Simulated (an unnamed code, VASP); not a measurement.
## Zr5TiN6: VASP beside the unnamed code

```
Zr Ti N
1.0
     3.15507    0.00000    0.00000
    -1.57754    2.73238    0.00000
     0.00000    0.00000   16.31788
Zr Ti N
5 1 6
Direct
  0.33333 0.66667 0.66103
  0.33333 0.66667 0.00000
  0.33333 0.66667 0.33897
  0.66667 0.33333 0.83054
  0.66667 0.33333 0.16946
  0.66667 0.33333 0.50000
  0.00000 0.00000 0.57721
  0.00000 0.00000 0.91544
  0.00000 0.00000 0.25388
  0.00000 0.00000 0.74612
  0.00000 0.00000 0.08456
  0.00000 0.00000 0.42279
```

Alike in both runs: functional PBE; k mesh 12 × 12 × 4; occupations gaussian, width 0.1 eV; no spin polarisation.

The unnamed code relaxed the structure, and its values are those at the end. VASP's run is a single point on that final structure, the one shown.

|  | VASP | unnamed code |
| --- | --- | --- |
| version | VASP 6.6.1 | unnamed code |
| potentials or method | VASP PAW PBE potentials, release 64 (Zr_sv, Ti_sv, N) | scalar-relativistic, plane waves, PAW |
| plane-wave cutoff (eV) | 520 | 420 |
| valence electrons in the cell | 102 | 102 |

|  | VASP | unnamed code | unnamed code less VASP |
| --- | --- | --- | --- |
| gap on the k mesh at the Fermi level (eV) | none | none | - |
| pressure (GPa) | 0.3 | 0.0 | -0.26 |
| rms of the force components (eV/Å) | 0.004 | 0.001 | -0.0020 |

A gap of «none» marks a metal or a gap that the smearing closes.

How long it took:

- unnamed code: 13 s of wall time on 4 threads of an Intel Xeon 6975P-C (Granite Rapids), started by `dft run input.yaml --threads 4 --pin off --max-ram 8192MiB --backend cpu --events-out ev --progress --plain --runs-dir out`.

Each time is that of a single run on a host shared with other jobs, which can slow it. The unnamed code's time covers its whole relaxation, of 2 steps. The unnamed code was a development build.
